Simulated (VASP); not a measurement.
# InO in VASP: single point with r2SCAN

Aim: the single point of InO with r2SCAN.

Everything below comes from runs of VASP 6.6.1. Logs are shortened: lines on timing, memory, paths and dates and some standing lists are left out, and cuts for length are marked.

## Step 1: The cell of the first run

The cell holds a slab with vacuum, 4 atoms: a = 3.454 Å, b = 3.454 Å, c = 15.877 Å, α = 90.00°, β = 90.00°, γ = 120.00°.

## Step 2: Single point, r2SCAN

Contents of POSCAR:

```
InO
1.0
    3.4536138013      0.0000000000      0.0000000000
   -1.7268069007      2.9909172868      0.0000000000
    0.0000000000      0.0000000000     15.8771000000
In O
2 2
Direct
    0.6666666700      0.3333333300      0.5900210000
    0.6666666700      0.3333333300      0.4099790000
    0.0000000000      0.0000000000      0.6398670000
    0.0000000000      0.0000000000      0.3601330000
```

Contents of INCAR.step1:

```
SYSTEM = InO
ALGO     = Normal         ! electronic algorithm
EDIFF    = 1E-5           ! SCF threshold, eV
ENCUT    = 660            ! plane-wave cutoff, eV
GGA      = PE             ! functional
GGA_COMPAT= .False.      
ISMEAR   = 0              ! smearing method
LASPH    = .True.         ! aspherical terms in the spheres
LCHARG   = .False.        ! write CHGCAR
LREAL    = .False.        ! projectors in reciprocal space
LWAVE    = .True.         ! write WAVECAR
NBANDS   = 27             ! bands
NELM     = 120            ! most SCF steps
PREC     = Accurate       ! precision mode
SIGMA    = 0.1            ! smearing width, eV
```

Contents of INCAR.step2:

```
SYSTEM = InO
ALGO     = Normal         ! electronic algorithm
EDIFF    = 1E-6           ! SCF threshold, eV
ENCUT    = 660            ! plane-wave cutoff, eV
GGA_COMPAT= .False.      
ISIF     = 2              ! what is computed and relaxed
ISMEAR   = 0              ! smearing method
ISTART   = 1            
LASPH    = .True.         ! aspherical terms in the spheres
LCHARG   = .False.        ! write CHGCAR
LMIXTAU  = .True.       
LREAL    = .False.        ! projectors in reciprocal space
LWAVE    = .False.        ! write WAVECAR
METAGGA  = R2SCAN         ! meta-GGA
NBANDS   = 27             ! bands
NELM     = 120            ! most SCF steps
PREC     = Accurate       ! precision mode
SIGMA    = 0.1            ! smearing width, eV
```

Contents of KPOINTS:

```
k-points
0
Gamma
  6 6 1
  0 0 0
```

Potentials or basis: VASP PAW PBE potentials, release 64 (In_d, O).

Started as:

```console
cat potpaw_PBE.64/In_d/POTCAR potpaw_PBE.64/O/POTCAR > POTCAR
cp INCAR.step1 INCAR
mpirun -np 1 vasp_std > vasp.out
cp INCAR.step2 INCAR
mpirun -np 1 vasp_std > vasp.out
```

OUTCAR:

```text
SYSTEM = InO
   EDIFF = 1E-6
   ENCUT = 660
   ISIF = 2
   ISMEAR = 0
   ISTART = 1
   LASPH = .True.
   LREAL = .False.
   METAGGA = R2SCAN
   NELM = 120
   PREC = Accurate

 ion  position               nearest neighbor table
   1  0.667  0.333  0.590-   3 2.15   3 2.15   3 2.15   2 2.86
   2  0.667  0.333  0.410-   4 2.15   4 2.15   4 2.15   1 2.86
   3  0.000  0.000  0.640-   1 2.15   1 2.15   1 2.15
   4  0.000  0.000  0.360-   2 2.15   2 2.15   2 2.15

  LATTYP: Found a hexagonal cell.
 ALAT       =     3.4536138013
 C/A-ratio  =     4.5972424577

  Lattice vectors:

 A1 = (   3.4536138013,   0.0000000000,   0.0000000000)
 A2 = (  -1.7268069007,   2.9909172868,   0.0000000000)
 A3 = (   0.0000000000,   0.0000000000,  15.8771000000)

Analysis of symmetry for initial positions (statically):
=====================================================================
 Subroutine PRICEL returns:
 Original cell was already a primitive cell.

 Routine SETGRP: Setting up the symmetry group for a
 hexagonal supercell.

 Subroutine GETGRP returns: Found 12 space group operations
 (whereof 12 operations were pure point group operations)
 out of a pool of 24 trial point group operations.

The static configuration has the point symmetry D_3h.

Analysis of symmetry for dynamics (positions and initial velocities):
=====================================================================
 Subroutine PRICEL returns:
 Original cell was already a primitive cell.

 Routine SETGRP: Setting up the symmetry group for a
 hexagonal supercell.

 Subroutine GETGRP returns: Found 12 space group operations
 (whereof 12 operations were pure point group operations)
 out of a pool of 24 trial point group operations.

The dynamic configuration has the point symmetry D_3h.

 Subroutine INISYM returns: Found 12 space group operations
 (whereof 12 operations are pure point group operations),
 and found     1 'primitive' translations

----------------------------------------------------------------------------------------

                                     Primitive cell

  volume of cell :     164.0021

  direct lattice vectors                    reciprocal lattice vectors
     3.453613801  0.000000000  0.000000000     0.289551773  0.167172794  0.000000000
    -1.726806901  2.990917287  0.000000000     0.000000000  0.334345588  0.000000000
     0.000000000  0.000000000 15.877100000     0.000000000  0.000000000  0.062983794

  length of vectors
     3.453613801  3.453613801 15.877100000     0.334345588  0.334345588  0.062983794

  position of ions in fractional coordinates (direct lattice)
     0.666666670  0.333333330  0.590021000
     0.666666670  0.333333330  0.409979000
     0.000000000  0.000000000  0.639867000
     0.000000000  0.000000000  0.360133000

  ion indices of the primitive-cell ions
   primitive index   ion index
                 1           1
                 2           2
                 3           3
                 4           4

----------------------------------------------------------------------------------------

 KPOINTS: k-points

Automatic generation of k-mesh.
 Grid dimensions read from file:
 generate k-points for:    6    6    1

 Generating k-lattice:

  Cartesian coordinates                     Fractional coordinates (reciprocal lattice)
     0.048258629  0.027862132  0.000000000     0.166666667  0.000000000  0.000000000
     0.000000000  0.055724265  0.000000000     0.000000000  0.166666667  0.000000000
     0.000000000  0.000000000  0.062983794     0.000000000  0.000000000  1.000000000

  Length of vectors
     0.055724265  0.055724265  0.062983794

  Shift w.r.t. Gamma in fractional coordinates (k-lattice)
     0.000000000  0.000000000  0.000000000

 Subroutine IBZKPT returns following result:
 ===========================================

 Found      7 irreducible k-points:

 Following reciprocal coordinates:
            Coordinates               Weight
  0.000000  0.000000  0.000000      1.000000
  0.166667  0.000000  0.000000      6.000000
  0.333333  0.000000  0.000000      6.000000
  0.500000  0.000000  0.000000      3.000000
  0.166667  0.166667  0.000000      6.000000
  0.333333  0.166667  0.000000     12.000000
  0.333333  0.333333  0.000000      2.000000
   k-points           NKPTS =      7   k-points in BZ     NKDIM =      7   number of bands    NBANDS=     27
   number of dos      NEDOS =    301   number of ions     NIONS =      4
   total plane-waves  NPLWV = 126000
   dimension x,y,z NGX =    30 NGY =   30 NGZ =  140
   dimension x,y,z NGXF=    60 NGYF=   60 NGZF=  280
   ions per type =               2   2
   NGX,Y,Z   is equivalent  to a cutoff of  14.44, 14.44, 14.66 a.u.
   NGXF,Y,Z  is equivalent  to a cutoff of  28.88, 28.88, 29.32 a.u.
 SYSTEM =  InO
   PREC   = accura    normal or accurate (medium, high low for compatibility)
   ISTART =      1    job   : 0-new  1-cont  2-samecut
   ICHARG =      0    charge: 1-file 2-atom 10-const
   ISPIN  =      1    spin polarized calculation?
   LNONCOLLINEAR =      F non collinear calculations
   LSORBIT =      F    spin-orbit coupling
   LASPH  =      T    aspherical Exc in radial PAW
   ENCUT  =  660.0 eV  48.51 Ry    6.96 a.u.   7.23  7.23 33.26*2*pi/ulx,y,z
   NELM   =    120;   NELMIN=  2; NELMDL=  0     # of ELM steps
   EDIFF  = 0.1E-05   stopping-criterion for ELM
   LREAL  =      F    real-space projection
   EDIFFG = 0.1E-04   stopping-criterion for IOM
   NSW    =      0    number of steps for IOM
   IBRION =     -1    ionic relax: 0-MD 1-quasi-New 2-CG
   NFREE  =      0    steps in history (QN), initial steepest desc. (CG)
   ISIF   =      2    stress and relaxation
   ISYM   =      2    0-nonsym 1-usesym 2-fastsym
   POTIM  = 0.5000    time-step for ionic-motion
   TEBEG  =    0.0;   TEEND  =   0.0 temperature during run
   PSTRESS=    0.0 pullay stress
   NELECT =      38.0000    total number of electrons
   NUPDOWN=      -1.0000    fix difference up-down
   EMIN   =  10.00;   EMAX   =-10.00  energy-range for DOS
   EFERMI =   0.00;   METHOD = LEGACY
   ISMEAR =     0;   SIGMA  =   0.10  broadening in eV -4-tet -1-fermi 0-gaus
   EFERMI_NEDOS =   21; number of points for ismear=-14 and -15
   IALGO  =     38    algorithm
   IMIX   =      4    mixing-type and parameters
     AMIX     =   0.40;   BMIX     =  1.00
     AMIX_MAG =   1.60;   BMIX_MAG =  1.00
  volume/ion in A,a.u.               =      41.00       276.69
  Fermi-wavevector in a.u.,A,eV,Ry     =   1.005510  1.900138 13.756166  1.011050
  Thomas-Fermi vector in A             =   2.138194
   LORBIT       =      0    0 simple, 1 ext, 2 COOP (PROOUT), +10 PAW based schemes
   METAGGA = R2SCAN    functional components
   LHFCALC =     F    Hartree Fock is set to
   AEXX    =    0.0000 exact exchange contribution
   IVDW    =     0    specifies the selected vdW correction
   LEPSILON=     F    determine dielectric tensor
   LRPA    =     F    only Hartree local field effects (RPA)
 non-spin polarized calculation
 Gauss-broadening in eV      SIGMA  =   0.10
  energy-cutoff  :      660.00
  volume of cell :      164.00
 maximum number of plane-waves:      6336
 NGX is ok and might be reduce to    30

 number of electron      37.9999997 magnetization

 Free energy of the ion-electron system (eV)
  ---------------------------------------------------
  ext. energy  EPLUGINS =         0.00000000
  ---------------------------------------------------
  free energy    TOTEN  =       -62.10192271 eV

  energy without entropy =      -62.10192269  energy(sigma->0) =      -62.10192270

 E-fermi :  -1.5400     XC(G=0):  -4.9497

 val. band max:       -1.8990155857   @ k =   0.3333   0.3333   0.0000
 cond. band min:      -1.1904399293   @ k =   0.0000   0.0000   0.0000
 fundamental gap:      0.7085756563
 Fermi energy:        -1.5400063588

 k-point     1 :       0.0000    0.0000    0.0000
  band No.  band energies     occupation
      1     -20.5824      2.00000
      2     -20.5646      2.00000
      3     -15.8785      2.00000
      4     -15.8785      2.00000
      5     -15.8306      2.00000
      6     -15.8306      2.00000
[... 19 lines left out ...]
     26       8.0232      0.00000
     27       8.0232      0.00000

 k-point     2 :       0.1667    0.0000    0.0000
  band No.  band energies     occupation
      1     -20.5476      2.00000
      2     -20.5332      2.00000
      3     -15.9162      2.00000
      4     -15.8185      2.00000
      5     -15.7605      2.00000
      6     -15.7462      2.00000
[... 19 lines left out ...]
     26       7.3333      0.00000
     27       7.6069      0.00000

 k-point     3 :       0.3333    0.0000    0.0000
  band No.  band energies     occupation
      1     -20.4917      2.00000
      2     -20.4819      2.00000
      3     -15.8848      2.00000
      4     -15.7484      2.00000
      5     -15.7019      2.00000
      6     -15.6308      2.00000
[... 19 lines left out ...]
     26       7.0398      0.00000
     27       8.1350      0.00000

 k-point     4 :       0.5000    0.0000    0.0000
  band No.  band energies     occupation
      1     -20.4704      2.00000
      2     -20.4620      2.00000
      3     -15.8726      2.00000
      4     -15.7408      2.00000
      5     -15.7155      2.00000
      6     -15.6245      2.00000
[... 19 lines left out ...]
     26       7.5640      0.00000
     27       8.6412      0.00000

 k-point     5 :       0.1667    0.1667    0.0000
  band No.  band energies     occupation
      1     -20.5036      2.00000
      2     -20.4931      2.00000
      3     -15.8958      2.00000
      4     -15.7742      2.00000
      5     -15.6930      2.00000
      6     -15.6781      2.00000
[... 19 lines left out ...]
     26       6.4573      0.00000
     27       8.0270      0.00000

 k-point     6 :       0.3333    0.1667    0.0000
  band No.  band energies     occupation
      1     -20.4691      2.00000
      2     -20.4611      2.00000
      3     -15.8546      2.00000
      4     -15.7884      2.00000
      5     -15.6941      2.00000
      6     -15.6207      2.00000
[... 19 lines left out ...]
     26       7.9419      0.00000
     27       8.6825      0.00000

 k-point     7 :       0.3333    0.3333    0.0000
  band No.  band energies     occupation
      1     -20.4585      2.00000
      2     -20.4514      2.00000
      3     -15.8249      2.00000
      4     -15.8236      2.00000
      5     -15.6761      2.00000
      6     -15.6233      2.00000
[... 19 lines left out ...]
     26       7.8091      0.00000
     27       8.5440      0.00000

------------------------ aborting loop because EDIFF is reached ----------------------------------------

  FORCE on cell =-STRESS in cart. coord.  units (eV):
  Direction    XX          YY          ZZ          XY          YZ          ZX
  --------------------------------------------------------------------------------------
  -------------------------------------------------------------------------------------
  Total       -1.8682800     -1.8682800     -1.0523301      0.0000000      0.0000000      0.0000000
  in kB      -18.2516943    -18.2516943    -10.2804762      0.0000000      0.0000000      0.0000000
  external PRESSURE =     -15.5946216 kB  Pullay stress =       0.0000000 kB

 VOLUME and BASIS-vectors are now :
 -----------------------------------------------------------------------------
  energy-cutoff  :      660.00
  volume of cell :      164.00
      direct lattice vectors                 reciprocal lattice vectors
     3.453613801  0.000000000  0.000000000     0.289551773  0.167172794  0.000000000
    -1.726806901  2.990917287  0.000000000     0.000000000  0.334345588  0.000000000
     0.000000000  0.000000000 15.877100000     0.000000000  0.000000000  0.062983794

 POSITION                                       TOTAL-FORCE (eV/Angst)
 -----------------------------------------------------------------------------------
      1.72681      0.99697      9.36782        -0.000000      0.000000      0.203808
      1.72681      0.99697      6.50928        -0.000000      0.000000     -0.203808
      0.00000      0.00000     10.15923         0.000000      0.000000     -0.346728
      0.00000      0.00000      5.71787         0.000000      0.000000      0.346728
 -----------------------------------------------------------------------------------
    total drift:                               -0.000009      0.000005      0.000000

  FREE ENERGIE OF THE ION-ELECTRON SYSTEM (eV)
  ---------------------------------------------------
  free  energy   TOTEN  =       -62.1019227066 eV

  energy  without entropy=      -62.1019226909  energy(sigma->0) =      -62.10192270
```

Run time: 5.3 min. Hardware: 1 thread of Intel Xeon 8481C, shared host; peak memory 0.41 GiB.

What came out:

```yaml
Free_energy: -62.1019 eV
Largest_force: 0.347 eV/Å
Band_gap_on_the_k_mesh: 0.71 eV (least direct gap 1.44 eV)
```

Forces on the atoms (eV/Å):
```
In   0.000  0.000  0.204
In   0.000  0.000 -0.204
O    0.000  0.000 -0.347
O    0.000  0.000  0.347
```

Caveat: there is no dipole correction, which matters where the two faces differ; the PAW data sets were made with another functional, which shifts forces and pressure a little; spin-orbit coupling is left out, which moves the levels of the heavy elements.
